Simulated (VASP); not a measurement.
# Ti3Si (Fm-3m) in VASP: further runs

Aim: see how the results for Ti3Si move with the level of theory and the settings. Levels: BLYP+D3(BJ), PBEsol. Tasks: relaxation of cell and atoms.

Program: VASP 6.6.1. These are calculated values, not measurements. Logs are shortened: lines on timing, memory, paths and dates and some standing lists are left out, and cuts for length are marked.

## (1) The cell of the first run

It takes space group Fm-3m (No. 225, cubic). The conventional cell has a = 6.289 Å, b = 6.289 Å, c = 6.289 Å, α = 90.00°, β = 90.00°, γ = 90.00°. Within 3.6 Å of Ti (site symmetry -43m) lie 10 Ti at 2.72 to 3.14 Å and 4 Si at 2.72 Å. Ti (site symmetry m-3m) has 8 Ti at 2.72 Å and 6 Si at 3.14 Å within 3.6 Å. Within 3.6 Å of Si (site symmetry m-3m) lie 14 Ti at 2.72 to 3.14 Å.

## (2) Relaxation of cell and atoms, BLYP+D3(BJ)

Input file INCAR:

```
AGGAC = 1.0
AGGAX = 1.0
ALDAC = 0.0
ALDAX = 1.0
ALGO = Normal
EDIFF = 1E-7
EDIFFG = -0.03
ENCUT = 500
GGA = B5
GGA_COMPAT = False
IBRION = 2
ISIF = 3
ISMEAR = -1
IVDW = 12
LASPH = True
LCHARG = False
LREAL = False
LWAVE = False
NELM = 120
NELMIN = 4
NSW = 50
PREC = Accurate
SIGMA = 0.1
VDW_A1 = 0.4298
VDW_A2 = 4.2359
VDW_S6 = 1.0
VDW_S8 = 2.6996
```

Input file KPOINTS:

```
k-points
0
Gamma
  6 6 6
```

Input file POSCAR:

```
Ti3Si
1.0
    0.0000000000      3.1443560000      3.1443560000
    3.1443560000      0.0000000000      3.1443560000
    3.1443560000      3.1443560000      0.0000000000
Ti Si
3 1
Direct
    0.7500000000      0.7500000000      0.7500000000
    0.2500000000      0.2500000000      0.2500000000
    0.0000000000      0.0000000000      0.0000000000
    0.5000000000      0.5000000000      0.5000000000
```

Potentials or basis: VASP PAW PBE potentials, release 64 (Ti_sv, Si).

On the command line:

```
$ cat potpaw_PBE.64/Ti_sv/POTCAR potpaw_PBE.64/Si/POTCAR > POTCAR
$ mpirun -np 1 vasp_std > vasp.out
```

OUTCAR:

```text
EDIFF = 1E-7
   EDIFFG = -0.03
   ENCUT = 500
   GGA = B5
   IBRION = 2
   ISIF = 3
   ISMEAR = -1
   IVDW = 12
   LASPH = True
   LREAL = False
   NELM = 120
   NELMIN = 4
   NSW = 50
   PREC = Accurate
 IVDW          = 12

 ion  position               nearest neighbor table
   1  0.750  0.750  0.750-   4 2.72   4 2.72   4 2.72   3 2.72   4 2.72   3 2.72   3 2.72   3 2.72

   2  0.250  0.250  0.250-   3 2.72   3 2.72   3 2.72   3 2.72   4 2.72   4 2.72   4 2.72   4 2.72

   3  0.000  0.000  0.000-   1 2.72   1 2.72   1 2.72   1 2.72   2 2.72   2 2.72   2 2.72   2 2.72

   4  0.500  0.500  0.500-   2 2.72   2 2.72   2 2.72   1 2.72   2 2.72   1 2.72   1 2.72   1 2.72

  LATTYP: Found a face centered cubic cell.
 ALAT       =     6.2887120000

  Lattice vectors:

 A1 = (   0.0000000000,   3.1443560000,   3.1443560000)
 A2 = (   3.1443560000,   0.0000000000,   3.1443560000)
 A3 = (   3.1443560000,   3.1443560000,   0.0000000000)

Analysis of symmetry for initial positions (statically):
=====================================================================
 Subroutine PRICEL returns:
 Original cell was already a primitive cell.

 Routine SETGRP: Setting up the symmetry group for a
 face centered cubic supercell.

 Subroutine GETGRP returns: Found 48 space group operations
 (whereof 48 operations were pure point group operations)
 out of a pool of 48 trial point group operations.

The static configuration has the point symmetry O_h .

Analysis of symmetry for dynamics (positions and initial velocities):
=====================================================================
 Subroutine PRICEL returns:
 Original cell was already a primitive cell.

 Routine SETGRP: Setting up the symmetry group for a
 face centered cubic supercell.

 Subroutine GETGRP returns: Found 48 space group operations
 (whereof 48 operations were pure point group operations)
 out of a pool of 48 trial point group operations.

The dynamic configuration has the point symmetry O_h .

 Subroutine INISYM returns: Found 48 space group operations
 (whereof 48 operations are pure point group operations),
 and found     1 'primitive' translations

----------------------------------------------------------------------------------------

                                     Primitive cell

  volume of cell :      62.1763

  direct lattice vectors                    reciprocal lattice vectors
     0.000000000  3.144356000  3.144356000    -0.159015073  0.159015073  0.159015073
     3.144356000  0.000000000  3.144356000     0.159015073 -0.159015073  0.159015073
     3.144356000  3.144356000  0.000000000     0.159015073  0.159015073 -0.159015073

  length of vectors
     4.446790900  4.446790900  4.446790900     0.275422186  0.275422186  0.275422186

  position of ions in fractional coordinates (direct lattice)
     0.750000000  0.750000000  0.750000000
     0.250000000  0.250000000  0.250000000
     0.000000000  0.000000000  0.000000000
     0.500000000  0.500000000  0.500000000

  ion indices of the primitive-cell ions
   primitive index   ion index
                 1           1
                 2           2
                 3           3
                 4           4

----------------------------------------------------------------------------------------

 KPOINTS: k-points

Automatic generation of k-mesh.
 Grid dimensions read from file:
 generate k-points for:    6    6    6

 Generating k-lattice:

  Cartesian coordinates                     Fractional coordinates (reciprocal lattice)
    -0.026502512  0.026502512  0.026502512     0.166666667  0.000000000  0.000000000
     0.026502512 -0.026502512  0.026502512     0.000000000  0.166666667  0.000000000
     0.026502512  0.026502512 -0.026502512     0.000000000  0.000000000  0.166666667

  Length of vectors
     0.045903698  0.045903698  0.045903698

  Shift w.r.t. Gamma in fractional coordinates (k-lattice)
     0.000000000  0.000000000  0.000000000

 Subroutine IBZKPT returns following result:
 ===========================================

 Found     16 irreducible k-points:

 Following reciprocal coordinates:
            Coordinates               Weight
  0.000000  0.000000  0.000000      1.000000
  0.166667  0.000000  0.000000      8.000000
  0.333333  0.000000  0.000000      8.000000
  0.500000  0.000000  0.000000      4.000000
  0.166667  0.166667  0.000000      6.000000
  0.333333  0.166667  0.000000     24.000000
[... 8 lines left out ...]
 -0.333333  0.333333  0.166667     24.000000
 -0.333333  0.500000  0.166667     12.000000
   k-points           NKPTS =     16   k-points in BZ     NKDIM =     16   number of bands    NBANDS=     24
   number of dos      NEDOS =    301   number of ions     NIONS =      4
   total plane-waves  NPLWV =  32768
   dimension x,y,z NGX =    32 NGY =   32 NGZ =   32
   dimension x,y,z NGXF=    64 NGYF=   64 NGZF=   64
   ions per type =               3   1
   NGX,Y,Z   is equivalent  to a cutoff of  11.96, 11.96, 11.96 a.u.
   NGXF,Y,Z  is equivalent  to a cutoff of  23.93, 23.93, 23.93 a.u.
 SYSTEM =  unknown system
   PREC   = accura    normal or accurate (medium, high low for compatibility)
   ISTART =      0    job   : 0-new  1-cont  2-samecut
   ICHARG =      2    charge: 1-file 2-atom 10-const
   ISPIN  =      1    spin polarized calculation?
   LNONCOLLINEAR =      F non collinear calculations
   LSORBIT =      F    spin-orbit coupling
   LASPH  =      T    aspherical Exc in radial PAW
   ENCUT  =  500.0 eV  36.75 Ry    6.06 a.u.   8.11  8.11  8.11*2*pi/ulx,y,z
   NELM   =    120;   NELMIN=  4; NELMDL= -5     # of ELM steps
   EDIFF  = 0.1E-06   stopping-criterion for ELM
   LREAL  =      F    real-space projection
   EDIFFG = -.3E-01   stopping-criterion for IOM
   NSW    =     50    number of steps for IOM
   IBRION =      2    ionic relax: 0-MD 1-quasi-New 2-CG
   NFREE  =      1    steps in history (QN), initial steepest desc. (CG)
   ISIF   =      3    stress and relaxation
   ISYM   =      2    0-nonsym 1-usesym 2-fastsym
   POTIM  = 0.5000    time-step for ionic-motion
   TEBEG  =    0.0;   TEEND  =   0.0 temperature during run
   PSTRESS=    0.0 pullay stress
   NELECT =      40.0000    total number of electrons
   NUPDOWN=      -1.0000    fix difference up-down
   EMIN   =  10.00;   EMAX   =-10.00  energy-range for DOS
   EFERMI =   0.00;   METHOD = LEGACY
   ISMEAR =    -1;   SIGMA  =   0.10  broadening in eV -4-tet -1-fermi 0-gaus
   EFERMI_NEDOS =   21; number of points for ismear=-14 and -15
   IALGO  =     38    algorithm
   IMIX   =      4    mixing-type and parameters
     AMIX     =   0.40;   BMIX     =  1.00
     AMIX_MAG =   1.60;   BMIX_MAG =  1.00
  volume/ion in A,a.u.               =      15.54       104.90
  Fermi-wavevector in a.u.,A,eV,Ry     =   1.413253  2.670660 27.174683  1.997283
  Thomas-Fermi vector in A             =   2.534917
   LORBIT       =      0    0 simple, 1 ext, 2 COOP (PROOUT), +10 PAW based schemes
   GGA     = B5    functional components
   LHFCALC =     F    Hartree Fock is set to
   AEXX    =    0.0000 exact exchange contribution
   IVDW    =    12    specifies the selected vdW correction
   LEPSILON=     F    determine dielectric tensor
   LRPA    =     F    only Hartree local field effects (RPA)
 conjugate gradient relaxation of ions
 non-spin polarized calculation
  energy-cutoff  :      500.00
  volume of cell :       62.18
 maximum number of plane-waves:      1596
   NGX = 17   NGY = 17   NGZ = 17

--------------------------------------- Ionic step        1  -------------------------------------------

 number of electron      40.0000021 magnetization

 Free energy of the ion-electron system (eV)
  ---------------------------------------------------
  ext. energy  EPLUGINS =         0.00000000
  ---------------------------------------------------
  free energy    TOTEN  =       -25.90601554 eV

  energy without entropy =      -25.70280405  energy(sigma->0) =      -25.80440980

 E-fermi :   9.7596     XC(G=0): -11.1710

 val. band max:        9.7374293492   @ k =   0.1667   0.1667   0.0000
 cond. band min:       9.7822051616   @ k =  -0.1667   0.1667   0.0000
 fundamental gap:      0.0447758125
 Fermi energy:         9.7596203484

 k-point     1 :       0.0000    0.0000    0.0000
  band No.  band energies     occupation
      1     -46.5769      2.00000
      2     -46.4915      2.00000
      3     -46.0962      2.00000
      4     -23.0488      2.00000
      5     -23.0488      2.00000
      6     -23.0488      2.00000
[... 16 lines left out ...]
     23      12.0124      0.00000
     24      12.0124      0.00000
[... 471 lines left out ...]
 POSITION                                       TOTAL-FORCE (eV/Angst)
 -----------------------------------------------------------------------------------
      4.47299      4.47299      4.47299         0.000000      0.000000     -0.000000
      1.49100      1.49100      1.49100         0.000000     -0.000000      0.000000
      2.98200      5.96399      2.98200        -0.000000     -0.000000     -0.000000
      2.98200      2.98200      2.98200        -0.000000     -0.000000     -0.000000
 -----------------------------------------------------------------------------------
    total drift:                               -0.000000     -0.000000      0.000000

  FREE ENERGIE OF THE ION-ELECTRON SYSTEM (eV)
  ---------------------------------------------------
  free  energy   TOTEN  =       -31.5483196109 eV

  energy  without entropy=      -31.3684869571  energy(sigma->0) =      -31.45840328

--------------------------------------- Ionic step        3  -------------------------------------------

 number of electron      39.9999983 magnetization

 Free energy of the ion-electron system (eV)
  ---------------------------------------------------
  ext. energy  EPLUGINS =         0.00000000
  ---------------------------------------------------
  free energy    TOTEN  =       -25.56715141 eV

  energy without entropy =      -25.37700730  energy(sigma->0) =      -25.47207935

 E-fermi :  10.7631     XC(G=0): -11.5790

 val. band max:       10.7533986809   @ k =   0.3333   0.1667   0.0000
 cond. band min:      10.7657629652   @ k =   0.0000   0.0000   0.0000
 fundamental gap:      0.0123642843
 Fermi energy:        10.7631090904

 k-point     1 :       0.0000    0.0000    0.0000
  band No.  band energies     occupation
      1     -45.4190      2.00000
      2     -45.2792      2.00000
      3     -44.9027      2.00000
      4     -21.9042      2.00000
      5     -21.9042      2.00000
      6     -21.9042      2.00000
[... 16 lines left out ...]
     23      13.2383      0.00000
     24      13.2383      0.00000
[... 429 lines left out ...]
 POSITION                                       TOTAL-FORCE (eV/Angst)
 -----------------------------------------------------------------------------------
      4.58226      4.58226      4.58226        -0.000000      0.000000     -0.000000
      1.52742      1.52742      1.52742         0.000000      0.000000      0.000000
      0.00000      0.00000      0.00000         0.000000     -0.000000     -0.000000
      3.05484      3.05484      3.05484         0.000000     -0.000000     -0.000000
 -----------------------------------------------------------------------------------
    total drift:                               -0.000000     -0.000000      0.000000

  FREE ENERGIE OF THE ION-ELECTRON SYSTEM (eV)
  ---------------------------------------------------
  free  energy   TOTEN  =       -31.6911184923 eV

  energy  without entropy=      -31.5009743836  energy(sigma->0) =      -31.59604644

 reached required accuracy - stopping structural energy minimisation
```

Run time: 3.1 min. Hardware: 1 thread of Intel Xeon 8481C, shared host; peak memory 0.2 GiB.

Results:

| Property | Result |
| --- | --- |
| Free energy | -31.6911 eV |
| Relaxed volume | 14.25 Å³/atom |
| Relaxed cell | a = 4.320 Å, b = 4.320 Å, c = 4.320 Å, α = 60.00°, β = 60.00°, γ = 60.00° |
| Space group after relaxing (to 0.1 Å) | Fm-3m (No. 225) |
| Energy gained by relaxing | 48.2 meV/atom |
| Ionic steps | 3 |
| Pressure after relaxing | -0.1 GPa |
| Band gap on the k mesh | zero (bands 20 and 21 overlap by 0.41 eV) |
| Dispersion energy per atom | -1.531 eV |

The path:
```
step  energy change (eV)  largest force (eV/Å)  pressure (GPa)  volume (Å³)
   1              0.0000                0.0000          -11.03        62.18
   2             -0.0499                0.0000           12.33        53.03
   3             -0.1927                0.0000           -0.13        57.02
```

Final structure:
```
CELL_PARAMETERS angstrom
0.00000 3.05484 3.05484
3.05484 0.00000 3.05484
3.05484 3.05484 0.00000
ATOMIC_POSITIONS crystal
Ti 0.75000 0.75000 0.75000
Ti 0.25000 0.25000 0.25000
Ti 0.00000 0.00000 0.00000
Si 0.50000 0.50000 0.50000
```

Caveat: the dispersion term is far too large for a dense solid, which distorts pressure and volume; the PAW data sets were made with another functional, which shifts forces and pressure a little.

## (3) Relaxation of cell and atoms, PBEsol

Input file INCAR:

```
ALGO = Normal
EDIFF = 1E-7
EDIFFG = -0.03
ENCUT = 500
GGA = PS
GGA_COMPAT = False
IBRION = 2
ISIF = 3
ISMEAR = -1
LASPH = True
LCHARG = False
LREAL = False
LWAVE = False
NELM = 120
NELMIN = 4
NSW = 50
PREC = Accurate
SIGMA = 0.1
```

KPOINTS is that of step 2.

POSCAR is that of step 2.

Potentials or basis: VASP PAW PBE potentials, release 64 (Ti_sv, Si).

On the command line:

```
$ cat potpaw_PBE.64/Ti_sv/POTCAR potpaw_PBE.64/Si/POTCAR > POTCAR
$ mpirun -np 1 vasp_std > vasp.out
```

Wall time 52 s (1 thread of Intel Xeon 8481C, shared host); peak memory 0.19 GiB.

The run converged. Its results:

```yaml
Free_energy: -32.3267 eV
Relaxed_volume: 14.98 Å³/atom
Relaxed_cell: a = 4.392 Å, b = 4.392 Å, c = 4.392 Å, α = 60.00°, β = 60.00°, γ = 60.00°
Space_group_after_relaxing_to_0.1_Å: Fm-3m (No. 225)
Energy_gained_by_relaxing: 9.0 meV/atom
Ionic_steps: 3
Pressure_after_relaxing: 0.0 GPa
Band_gap_on_the_k_mesh: zero (bands 20 and 21 overlap by 0.37 eV)
```

The path:
```csv
step,energy change (eV),largest force (eV/Å),pressure (GPa),volume (Å³)
1,0.0000,0.0000,-4.93,62.18
2,-0.0067,0.0000,4.98,57.97
3,-0.0361,0.0000,-0.02,59.91
```

Final structure:
```
Ti Si
1.0
     0.00000    3.10576    3.10576
     3.10576    0.00000    3.10576
     3.10576    3.10576    0.00000
Ti Si
3 1
Direct
  0.75000 0.75000 0.75000
  0.25000 0.25000 0.25000
  0.00000 0.00000 0.00000
  0.50000 0.50000 0.50000
```

Levels at points of the mesh, in eV from the Fermi level:
| k point | band 17 | band 18 | band 19 | band 20 | band 21 | band 22 | band 23 | band 24 |
| --- | --- | --- | --- | --- | --- | --- | --- | --- |
| (0.00, 0.00, 0.00) | -2.13 | -2.13 | -0.03 | -0.03 | -0.03 | 2.37 | 2.37 | 2.37 |
| (0.50, 0.00, 0.00) | -0.53 | -0.48 | -0.48 | -0.20 | -0.20 | 0.66 | 0.93 | 0.93 |
| (0.50, 0.50, 0.00) | -1.90 | -1.90 | -0.33 | -0.26 | -0.26 | 1.06 | 1.32 | 1.32 |

Caveat: the PAW data sets were made with another functional, which shifts forces and pressure a little.

The gap in the log of VASP goes by the Fermi energy; the results here count the filled bands.